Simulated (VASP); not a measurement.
# SnH2C in VASP: single point with PBE+D3(BJ)

Aim: the single point of SnH2C with PBE+D3(BJ).

Everything below comes from runs of VASP 6.6.1. Logs are shortened: lines on timing, memory, paths and dates and some standing lists are left out, and cuts for length are marked.

### Step 1. The cell of the first run

The cell holds a slab with vacuum, 4 atoms: a = 3.588 Å, b = 3.588 Å, c = 32.000 Å, α = 90.00°, β = 90.00°, γ = 120.00°.

### Step 2. Single point, PBE+D3(BJ), non-collinear spin, zero start, spin-orbit coupling

INCAR reads:

```
PREC     = Accurate       # precision mode
ENCUT    = 520            # plane-wave cutoff, eV
EDIFF    = 1E-6           # SCF threshold, eV
ISMEAR   = 0              # smearing method
SIGMA    = 0.02           # smearing width, eV
LREAL    = False          # projectors in reciprocal space
LASPH    = True           # aspherical terms in the spheres
NELM     = 200            # most SCF steps
ALGO     = Normal         # electronic algorithm
ISIF     = 2              # what is computed and relaxed
LWAVE    = False          # write WAVECAR
LCHARG   = False          # write CHGCAR
LNONCOLLINEAR= True           # non-collinear magnetism
MAGMOM   = 0 0 0 0 0 0 0 0 0 0 0 0 # initial moments
LORBIT   = 11             # projections on sites
LSORBIT  = True           # spin-orbit coupling
GGA_COMPAT= False        
LORBMOM  = True         
LDIPOL   = True         
IDIPOL   = 3            
DIPOL    = 0.5 0.5 0.495
GGA      = PE             # functional
IVDW     = 12             # dispersion correction
NBANDS   = 34             # bands
NELMDL   = -8
```

KPOINTS reads:

```
regular mesh
0
Gamma
  9 9 1
```

POSCAR reads:

```
SnH2C
1.0
    3.5879161018      0.0000000000      0.0000000000
   -1.7939580509      3.1072264908      0.0000000000
    0.0000000000      0.0000000000     32.0000000000
C Sn H
1 1 2
Direct
    0.3333333333      0.6666666667      0.5104690190
    0.6666666667      0.3333333333      0.4895330721
    0.3333333333      0.6666666667      0.5448764939
    0.6666666667      0.3333333333      0.4354339150
```

Potentials or basis: VASP PAW PBE potentials, release 64 (C, Sn_d, H).

The run is started by

```console
$ cat potpaw_PBE.64/C/POTCAR potpaw_PBE.64/Sn_d/POTCAR potpaw_PBE.64/H/POTCAR > POTCAR
$ mpirun -np 1 vasp_ncl > vasp.out
```

OUTCAR:

```text
PREC = Accurate
   ENCUT = 520
   EDIFF = 1E-6
   ISMEAR = 0
   LREAL = False
   LASPH = True
   NELM = 200
   ISIF = 2
   LNONCOLLINEAR = True
   LORBIT = 11
   LSORBIT = True
   GGA = PE
   IVDW = 12
   NELMDL = -8
 IVDW          = 12

 ion  position               nearest neighbor table
   1  0.333  0.667  0.510-   3 1.10   2 2.18   2 2.18   2 2.18
   2  0.667  0.333  0.490-   4 1.73   1 2.18   1 2.18   1 2.18
   3  0.333  0.667  0.545-   1 1.10
   4  0.667  0.333  0.435-   2 1.73

  LATTYP: Found a hexagonal cell.
 ALAT       =     3.5879161018
 C/A-ratio  =     8.9188261632

  Lattice vectors:

 A1 = (   3.5879161018,   0.0000000000,   0.0000000000)
 A2 = (  -1.7939580509,   3.1072264908,   0.0000000000)
 A3 = (   0.0000000000,   0.0000000000,  32.0000000000)

Analysis of symmetry for initial positions (statically):
=====================================================================
 Subroutine PRICEL returns:
 Original cell was already a primitive cell.

 Routine SETGRP: Setting up the symmetry group for a
 hexagonal supercell.

 Subroutine GETGRP returns: Found  6 space group operations
 (whereof  6 operations were pure point group operations)
 out of a pool of 24 trial point group operations.

The static configuration has the point symmetry C_3v.

Analysis of symmetry for dynamics (positions and initial velocities):
=====================================================================
 Subroutine PRICEL returns:
 Original cell was already a primitive cell.

 Routine SETGRP: Setting up the symmetry group for a
 hexagonal supercell.

 Subroutine GETGRP returns: Found  6 space group operations
 (whereof  6 operations were pure point group operations)
 out of a pool of 24 trial point group operations.

The dynamic configuration has the point symmetry C_3v.

Analysis of structural, dynamic, and magnetic symmetry:
=====================================================================
 Subroutine PRICEL returns:
 Original cell was already a primitive cell.

 Routine SETGRP: Setting up the symmetry group for a
 hexagonal supercell.

 Subroutine GETGRP returns: Found  6 space group operations
 (whereof  6 operations were pure point group operations)
 out of a pool of 24 trial point group operations.

The overall configuration has the point symmetry C_3v.

[... 854 lines left out ...]
      1.79396      1.03574     13.93389         0.000000      0.000000      0.023116
 -----------------------------------------------------------------------------------
    total drift:                               -0.000000      0.000000      0.000063

  FREE ENERGIE OF THE ION-ELECTRON SYSTEM (eV)
  ---------------------------------------------------
  free  energy   TOTEN  =       -18.8701123693 eV

  energy  without entropy=      -18.8701123693  energy(sigma->0) =      -18.87011237

 vacuum level on the upper side and lower side of the slab         0.504         1.899

 orbital moment (x)

 # of ion     p       d       tot
 ----------------------------------------
  1         0.000   0.000   0.000
  2         0.000   0.000   0.000
  3         0.000   0.000   0.000
  4         0.000   0.000   0.000
 ----------------------------------------
            0.000   0.000   0.000

 orbital moment (y)

 # of ion     p       d       tot
 ----------------------------------------
  1        -0.000   0.000  -0.000
  2         0.000   0.000   0.000
  3        -0.000   0.000  -0.000
  4        -0.000   0.000  -0.000
 ----------------------------------------
            0.000   0.000   0.000

 orbital moment (z)

 # of ion     p       d       tot
 ----------------------------------------
  1        -0.000   0.000  -0.000
  2         0.000   0.000   0.000
  3        -0.000   0.000  -0.000
  4         0.000   0.000   0.000
 ----------------------------------------
           -0.000   0.000  -0.000

 Spin-Orbit-Coupling matrix elements

 Ion:    1  E_soc:     -0.0000551
 l=   1
     0.0000000    -0.0000070    -0.0000136
    -0.0000070     0.0000000    -0.0000070
    -0.0000136    -0.0000070     0.0000000
 l=   2
     0.0000000     0.0000000     0.0000000     0.0000000     0.0000000
     0.0000000     0.0000000     0.0000000     0.0000000     0.0000000
     0.0000000     0.0000000     0.0000000     0.0000000     0.0000000
     0.0000000     0.0000000     0.0000000     0.0000000     0.0000000
     0.0000000     0.0000000     0.0000000     0.0000000     0.0000000
 l=   3
     0.0000000     0.0000000     0.0000000     0.0000000     0.0000000     0.0000000     0.0000000
     0.0000000     0.0000000     0.0000000     0.0000000     0.0000000     0.0000000     0.0000000
     0.0000000     0.0000000     0.0000000     0.0000000     0.0000000     0.0000000     0.0000000
     0.0000000     0.0000000     0.0000000     0.0000000     0.0000000     0.0000000     0.0000000
[... 49 lines left out ...]
 l=   2
     0.0000000     0.0000000     0.0000000     0.0000000     0.0000000
     0.0000000     0.0000000     0.0000000     0.0000000     0.0000000
     0.0000000     0.0000000     0.0000000     0.0000000     0.0000000
     0.0000000     0.0000000     0.0000000     0.0000000     0.0000000
     0.0000000     0.0000000     0.0000000     0.0000000     0.0000000
 l=   3
     0.0000000     0.0000000     0.0000000     0.0000000     0.0000000     0.0000000     0.0000000
     0.0000000     0.0000000     0.0000000     0.0000000     0.0000000     0.0000000     0.0000000
     0.0000000     0.0000000     0.0000000     0.0000000     0.0000000     0.0000000     0.0000000
     0.0000000     0.0000000     0.0000000     0.0000000     0.0000000     0.0000000     0.0000000
     0.0000000     0.0000000     0.0000000     0.0000000     0.0000000     0.0000000     0.0000000
     0.0000000     0.0000000     0.0000000     0.0000000     0.0000000     0.0000000     0.0000000
     0.0000000     0.0000000     0.0000000     0.0000000     0.0000000     0.0000000     0.0000000

 total charge

# of ion       s       p       d       tot
------------------------------------------
    1        0.835   1.579   0.000   2.414
    2        1.063   1.358  10.104  12.525
    3        0.626   0.048   0.000   0.674
    4        0.523   0.009   0.000   0.532
--------------------------------------------------
tot          3.047   2.994  10.104  16.145

 magnetization (x)

# of ion       s       p       d       tot
------------------------------------------
    1        0.000   0.000   0.000   0.000
    2        0.000   0.000   0.000   0.000
    3       -0.000  -0.000   0.000  -0.000
    4       -0.000   0.000   0.000  -0.000
--------------------------------------------------
tot         -0.000   0.000   0.000  -0.000

 magnetization (y)

# of ion       s       p       d       tot
------------------------------------------
    1        0.000  -0.000   0.000  -0.000
    2        0.000   0.000   0.000   0.000
    3        0.000   0.000   0.000   0.000
    4        0.000   0.000   0.000   0.000
--------------------------------------------------
tot          0.000  -0.000   0.000  -0.000

 magnetization (z)

# of ion       s       p       d       tot
------------------------------------------
    1       -0.000   0.000   0.000   0.000
    2       -0.000   0.000   0.000  -0.000
    3       -0.000  -0.000   0.000  -0.000
    4        0.000  -0.000   0.000  -0.000
--------------------------------------------------
tot         -0.000   0.000   0.000   0.000
```

OSZICAR:

```text
N       E                     dE             d eps       ncg     rms          rms(c)
DAV:   1     0.118861694050E+03    0.11886E+03   -0.82268E+03  1644   0.851E+02
DAV:   2    -0.341661223291E+01   -0.12228E+03   -0.11812E+03  1648   0.207E+02
DAV:   3    -0.204000990080E+02   -0.16983E+02   -0.16793E+02  1738   0.894E+01
[... 21 lines left out ...]
DAV:  25    -0.185470945170E+02   -0.14628E-04   -0.39928E-07  1236   0.215E-03    0.291E-04
DAV:  26    -0.185471005001E+02   -0.59832E-05   -0.15919E-07  1268   0.122E-03    0.247E-04
DAV:  27    -0.185471027137E+02   -0.22135E-05   -0.31536E-08  1274   0.646E-04    0.107E-04
DAV:  28    -0.185471037191E+02   -0.10054E-05   -0.20849E-08  1188   0.480E-04    0.723E-05
DAV:  29    -0.185471040778E+02   -0.35874E-06   -0.19551E-09  1236   0.230E-04
   1 F= -.18870112E+02 E0= -.18870112E+02  d E =-.874377E-22  mag=    -0.0000    -0.0000     0.0000
```

stdout:

```text
POSCAR found type information on POSCAR C SnH
 POSCAR found :  3 types and       4 ions
 scaLAPACK will be used
 LDA part: xc-table for (Slater+PW92), standard interpolation
 POSCAR, INCAR and KPOINTS ok, starting setup
 FFT: planning ... GRIDC
 FFT: planning ... GRID_SOFT
 FFT: planning ... GRID
 WAVECAR not read
 entering main loop
```

Wall time 37 min (1 thread of Intel Xeon 8259CL, shared host); peak memory 1.3 GiB.

Results:

* Free energy: -18.8701 eV
* Largest force: 0.026 eV/Å
* Net moment: 0.00 μB per cell
* Valence electrons inside the program's atomic spheres: C 2.41; Sn 12.53; H 0.67, 0.53
* Dispersion energy per atom: -0.081 eV

Forces on the atoms (eV/Å):
```
C    0.000  0.000 -0.024
Sn   0.000  0.000 -0.025
H    0.000  0.000  0.026
H    0.000  0.000  0.023
```

Moments on the atoms (μB; x, y, z):
```
C   0.00 0.00 0.00
Sn  0.00 0.00 0.00
H   0.00 0.00 0.00
H   0.00 0.00 0.00
```
